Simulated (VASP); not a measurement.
Runs of VASP 6.6.1 on Yb. The structure is that of space group P6_3/mmc (No. 194), or close to it. The cells are those of the table. This isn't the form of Yb at room conditions, which is fcc.

```tsv
level	spin	cell	k mesh	cutoff (eV)	smearing	second try	gap on the mesh (eV)	pressure (GPa)	moment (μB)
PBEsol	collinear, ferromagnetic start	a = 3.906, b = 3.906, c = 6.428 Å, angles 90.0, 90.0, 120.0°, 2 atoms	8 × 8 × 4	520	fermi-dirac 0.05 eV	-	none	(b)	0.00
LDA	collinear, ferromagnetic start	a = 3.854, b = 3.854, c = 6.343 Å, angles 90.0, 90.0, 120.0°, 2 atoms	8 × 8 × 4	520	fermi-dirac 0.05 eV	-	none	-5.3	0.00
PBE	collinear, ferromagnetic start	a = 3.956, b = 3.956, c = 6.511 Å, angles 90.0, 90.0, 120.0°, 2 atoms	8 × 8 × 4	690	fermi-dirac 0.05 eV	not_converged	none	-2.9	0.00
PBE	collinear, ferromagnetic start	a = 3.880, b = 3.880, c = 6.386 Å, angles 90.0, 90.0, 120.0°, 2 atoms	8 × 8 × 4	690	gaussian 0.1 eV	not_converged	none	-2.4	0.00
PBE	collinear, ferromagnetic start	a = 3.680, b = 3.680, c = 5.989 Å, angles 90.0, 90.0, 120.0°, 2 atoms	6 × 6 × 3	520	fermi-dirac 0.05 eV	-	none	-0.9	0.03
PBE	non-collinear, typed start, SOC	a = 3.630, b = 3.630, c = 5.910 Å, angles 90.0, 90.0, 120.0°, 2 atoms	6 × 6 × 3	520	fermi-dirac 0.05 eV	-	-	0.1	0.00
LDA	collinear, ferromagnetic start	a = 3.827, b = 3.827, c = 6.300 Å, angles 90.0, 90.0, 120.0°, 2 atoms	8 × 8 × 4	520	fermi-dirac 0.05 eV	-	none	(c)	0.00
PBEsol	collinear, ferromagnetic start	a = 3.801, b = 3.801, c = 6.256 Å, angles 90.0, 90.0, 120.0°, 2 atoms	8 × 8 × 4	520	fermi-dirac 0.05 eV	-	none	(a)	0.00
```

Alike in all rows: task single point; potentials or basis VASP PAW PBE potentials, release 64 (Yb).

Task: Fill in the values left out.

Result: (a) -2.5; (b) -5.1; (c) -2.6.

Caveats: spin-orbit coupling is left out, which moves the levels of the heavy elements (at least some runs); the PAW data sets were made with another functional, which shifts forces and pressure a little (at least some runs); the cell stands under tension (at least some runs).

A k mesh can miss the band edges, and rows without SOC leave out spin-orbit coupling on Yb.

A gap of «none» marks levels without a gap at the run's occupations.

Wall time of the runs with 2 atoms in the input: LDA single point (2 runs), 5.9 to 7.8 min each on one MPI rank; PBE single point (3 runs), 6.3 to 9.7 min each on 1 to 4 MPI ranks; PBEsol single point (2 runs), 20 min each on one MPI rank; PBE single point with spin-orbit coupling, 63 min on one MPI rank. They ran on various AMD EPYC and Intel Xeon processors. Launch command of the longest: `mpirun -np 1 vasp_ncl > vasp.out`. This isn't a like-for-like benchmark. The hosts were shared, so the times are rough.
